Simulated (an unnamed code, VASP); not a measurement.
# MoS2: VASP beside the unnamed code

The input INCAR:

```
SYSTEM = MoS2
ALGO = Normal
EDIFF = 1E-7
ENCUT = 520
GGA = PS
ISIF = 2
ISMEAR = -1
LASPH = .TRUE.
LCHARG = .FALSE.
LREAL = .FALSE.
LWAVE = .FALSE.
NBANDS = 20
NELM = 60
PREC = Accurate
SIGMA = 0.05
```

File KPOINTS:

```
k-points
0
G
  13 13 13
  0 0 0
```

POSCAR

```
MoS2
1.0
    1.5815003568      0.9130796567      6.2457966000
   -1.5815003568      0.9130796567      6.2457966000
    0.0000000000     -1.8261593134      6.2457966000
Mo S
1 2
Direct
    0.0000000000      0.0000000000      0.0000000000
    0.7484000000      0.7484000000      0.7484000000
    0.5849000000      0.5849000000      0.5849000000
```

Input for the unnamed code:

```yaml
crystal:
  lattice:
    - [1.5815003568, 0.9130796567, 6.2457966]
    - [-1.5815003568, 0.9130796567, 6.2457966]
    - [0.0, -1.8261593134, 6.2457966]
  atoms:
    - { symbol: Mo, position: [0.0, 0.0, 0.0] }
    - { symbol: S, position: [0.7484, 0.7484, 0.7484] }
    - { symbol: S, position: [0.5849, 0.5849, 0.5849] }
kpoints:
  mp_grid: { grid: [13, 13, 13] }
  band_path:
    path:
      - [0.0, 0.0, 0.0]
      - [0.5, 0.5, 0.5]
      - [0.8190854483, 0.1809145517, 0.5]
      - [0.5, -0.1809145517, 0.1809145517]
      - [0.5, 0.0, 0.0]
      - [0.0, 0.0, 0.0]
      - [0.3404572758, -0.3404572758, 0.0]
      - [0.6595427242, 0.0, 0.3404572758]
      - [0.5, 0.0, 0.5]
    npoints: 5
scf:
  occupations: { method: fermi_dirac, width: 0.05 }
hamiltonian:
  xc: pbesol
  pseudopotentials: { kind: all_electron, lapw: { basis_error: 0.0005 } }
output:
  forces: true
  stress: true
  eigenvalues: true
```

Change from the starting cell: zz strain of +2 %.

Alike in both runs: task single point; functional PBEsol; k mesh 13 × 13 × 13; occupations fermi-dirac, width 0.05 eV; no spin polarisation.

|  | VASP | unnamed code |
| --- | --- | --- |
| version | VASP 6.6.1 | unnamed code |
| potentials or method | VASP PAW PBE potentials, release 64 (Mo_sv, S), cutoff 520 eV | all-electron LAPW, scalar-relativistic |

The unnamed code gave:

```
pressure (GPa)                                                : 0.8
traceless stress, the component that is largest in VASP (GPa) : 2.62
rms of the force components (eV/Å)                            : 0.183
```

Question: What did VASP give for the same quantities?

Answer: Pressure (GPa): 0.8; traceless stress, the component that is largest in VASP (GPa): 2.61; rms of the force components (eV/Å): 0.183.

VASP's potentials were made for PBE, not for PBEsol. Atom by atom the forces differ by 0.000 eV/Å (rms over components). The unnamed code ran all-electron here, and VASP with PAW potentials.

How long it took:

|  | VASP | unnamed code |
| --- | --- | --- |
| wall time | not given | 270 s |
| run on | 1 core | 1 thread |
| processor | AMD EPYC 9R45 (Zen 5) | Arm Neoverse V1 |
| launch command | `mpirun -np 1 vasp_std > vasp.out` | `dft run input.yaml --threads 1 --pin off --max-ram 6144MiB --backend cpu --events-out ev --progress --plain --runs-dir out` |

Each time is that of a single run on a host shared with other jobs, which can slow it. A run may also have computed things that aren't shown. The unnamed code was a development build.
